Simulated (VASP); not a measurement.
**FePb2O4: relaxation of cell and atoms with PBE**

The system is FePb2O4.

```
Fe Pb O
1.0
     0.00000    4.78252    4.78252
     4.78252    0.00000    4.78252
     4.78252    4.78252    0.00000
Fe Pb O
2 4 8
Direct
  0.00000 0.00000 0.00000
  0.25000 0.25000 0.25000
  0.62500 0.62500 0.12500
  0.62500 0.62500 0.62500
  0.62500 0.12500 0.62500
  0.12500 0.62500 0.62500
  0.33302 0.88899 0.88899
  0.88899 0.88899 0.33302
  0.88899 0.33302 0.88899
  0.88899 0.88899 0.88899
  0.36101 0.36101 0.91698
  0.36101 0.91698 0.36101
  0.91698 0.36101 0.36101
  0.36101 0.36101 0.36101
```

```yaml
Program: VASP 6.6.1
Task: relaxation of cell and atoms
Functional: PBE
Potentials_or_basis: VASP PAW PBE potentials, release 64 (Fe, Pb_d, O)
Cutoff: 600 eV
k_mesh: 6 × 6 × 6
Occupations: gaussian, width 0.1 eV
Spin: collinear spin, ferromagnetic start
Starting_moments: "[3.24, 3.24, 0.0, 0.0, 0.0, 0.0, 0.0, 0.0, 0.0, 0.0, 0.0, 0.0, 0.0, 0.0] μB"
Dipole_correction: no
Further_INCAR_settings: ALGO = Normal; EDIFF = 1e-07; IBRION = 2; EDIFFG = -0.01; NSW = 100; ISIF = 3
```

The relaxed volume is 15.75 Å³/atom. The relaxed cell is a = 6.781 Å, b = 6.781 Å, c = 6.781 Å, α = 60.00°, β = 60.00°, γ = 60.00° and the space group after relaxing (to 0.1 Å) is Fd-3m (No. 227). The energy gained by relaxing is 1.0 meV/atom, the ionic steps are 5 and the pressure after relaxing is 0.0 GPa. The largest force after relaxing is 0.008 eV/Å, the band gap on the k mesh is zero (filled and empty bands overlap) and the net moment is 8.00 μB per cell. The site moments are Fe +3.30; Pb +0.03; O +0.08 μB. The valence electrons inside the program's atomic spheres are Fe 7.04; Pb 11.82; O 4.92.

Forces in eV/Å, atoms in the order of the input:
```
Fe   0.000  0.000  0.000
Fe   0.000  0.000  0.000
Pb   0.000  0.000  0.000
Pb   0.000  0.000  0.000
Pb   0.000  0.000  0.000
Pb   0.000  0.000  0.000
O    0.004 -0.004 -0.004
O   -0.004 -0.004  0.004
O   -0.004  0.004 -0.004
O    0.004  0.004  0.004
O    0.004  0.004 -0.004
O    0.004 -0.004  0.004
O   -0.004  0.004  0.004
O   -0.004 -0.004 -0.004
```

The path:
```
step  energy change (eV)  largest force (eV/Å)  pressure (GPa)  volume (Å³)
   1              0.0000                0.1558            1.14       218.78
   2             -0.0090                0.0152           -0.76       222.31
   3             -0.0116                0.0598           -0.17       221.16
   4             -0.0129                0.0300           -0.09       220.87
   5             -0.0133                0.0075            0.02       220.50
```

Final structure:
```
Fe Pb O
1.0
     0.00000    4.79503    4.79503
     4.79503    0.00000    4.79503
     4.79503    4.79503    0.00000
Fe Pb O
2 4 8
Direct
  0.00000 0.00000 0.00000
  0.25000 0.25000 0.25000
  0.62500 0.62500 0.12500
  0.62500 0.62500 0.62500
  0.62500 0.12500 0.62500
  0.12500 0.62500 0.62500
  0.33520 0.88827 0.88827
  0.88827 0.88827 0.33520
  0.88827 0.33520 0.88827
  0.88827 0.88827 0.88827
  0.36173 0.36173 0.91480
  0.36173 0.91480 0.36173
  0.91480 0.36173 0.36173
  0.36173 0.36173 0.36173
```

Levels at points of the mesh, in eV from the Fermi level:
Spin up:
| k point | band 62 | band 63 | band 64 | band 65 | band 66 | band 67 | band 68 | band 69 |
| --- | --- | --- | --- | --- | --- | --- | --- | --- |
| (0.00, 0.00, 0.00) | -0.51 | -0.51 | -0.15 | -0.15 | -0.15 | 0.06 | 2.65 | 2.65 |
| (0.50, 0.00, 0.00) | -0.46 | -0.46 | -0.14 | -0.14 | 0.55 | 2.23 | 3.16 | 3.37 |
| (0.50, 0.50, 0.00) | -0.44 | 0.25 | 0.25 | 0.28 | 0.28 | 2.30 | 2.30 | 4.44 |
Spin down:
```
           k point  band 52  band 53  band 54  band 55  band 56  band 57  band 58  band 59  band 60  band 61
(0.00, 0.00, 0.00)    -1.57    -1.57    -1.37    -1.37    -1.37     0.40     0.55     0.55     1.25     1.25
(0.50, 0.00, 0.00)    -2.08    -1.82    -0.99    -0.90    -0.90     0.12     1.03     1.03     1.24     1.24
(0.50, 0.50, 0.00)    -2.05    -1.85    -1.85    -0.55    -0.55     0.72     0.72     1.11     1.11     1.75
```

It took 13 min on 4 MPI ranks on Intel(R) Xeon(R) 6975P-C (Granite Rapids), with other jobs on the host, peak memory 0.88 GiB a rank.

Caveat: spin-orbit coupling is left out, which moves the levels of the heavy elements; semilocal functionals often make such compounds metallic where correlation or magnetic order opens a gap, which also shifts bond lengths; the run started ferromagnetic, and an antiferromagnetic order may lie lower in energy. With open d or f shells a metallic result of PBE can be an artefact of self-interaction; +U or a hybrid may open a gap.
